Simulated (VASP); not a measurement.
ZnSe: single point with PBE

Crystal: ZnSe.

```
Zn Se
1.0
     0.00878    2.82096    2.86129
     2.80237   -0.02165    2.89172
     2.75696    2.80599    0.02376
Zn Se
1 1
Direct
  0.00000 0.00000 0.00000
  0.75000 0.75000 0.75000
```

```json
{
  "Program": "VASP 6.6.1",
  "Task": "single point",
  "Functional": "PBE",
  "Potentials or basis": "VASP PAW PBE potentials, release 64 (Zn, Se)",
  "Cutoff": "500 eV",
  "k mesh": "4 × 4 × 4",
  "Occupations": "gaussian, width 0.1 eV",
  "Spin": "no spin polarisation",
  "Dipole correction": "no",
  "Further INCAR settings": "ALGO = Normal; EDIFF = 1e-06; NBANDS = 16"
}
```

| Property | Result |
| --- | --- |
| Pressure | 3.7 GPa |
| Largest force | 0.144 eV/Å |
| Band gap on the k mesh | 1.25 eV |

Forces in eV/Å, atoms in the order of the input:
```
Zn   0.005 -0.119  0.081
Se  -0.005  0.119 -0.081
```

Stress tensor (GPa, compression positive):
```
 4.19  0.81 -1.18
 0.81  3.65  0.11
-1.18  0.11  3.13
```

Levels at points of the mesh, in eV from the valence-band top:
```
           k point  band 5  band 6  band 7  band 8  band 9  band 10  band 11  band 12  band 13  band 14
(0.00, 0.00, 0.00)   -6.33   -6.32   -0.15   -0.09    0.00     1.25     5.54     5.72     5.86     9.89
(0.50, 0.00, 0.00)   -6.30   -6.16   -5.41   -1.07   -0.89     2.43     6.11     6.44     8.54    10.96
(0.00, 0.50, 0.00)   -6.30   -6.17   -5.39   -0.98   -0.82     2.56     6.21     6.52     8.52    10.94
(0.50, 0.50, 0.00)   -6.28   -6.16   -4.99   -2.30   -2.17     2.92     3.52    10.56    11.15    11.39
(0.00, 0.00, 0.50)   -6.30   -6.15   -5.41   -1.10   -0.95     2.38     6.15     6.29     8.53    10.95
(0.50, 0.00, 0.50)   -6.28   -6.14   -4.91   -2.40   -2.21     2.84     3.40    10.71    11.05    11.40
(0.00, 0.50, 0.50)   -6.27   -6.12   -4.81   -2.42   -2.39     2.78     3.21    10.77    11.22    11.36
(0.50, 0.50, 0.50)   -6.30   -6.16   -5.40   -1.04   -0.88     2.48     6.16     6.43     8.53    10.93
```

It took 23 s on 1 thread of AMD EPYC 7R43 64-Core Processor (Zen 3) (shared host), peak memory 0.14 GiB.

Caveat: the k points lie up to 0.49 Å⁻¹ apart.
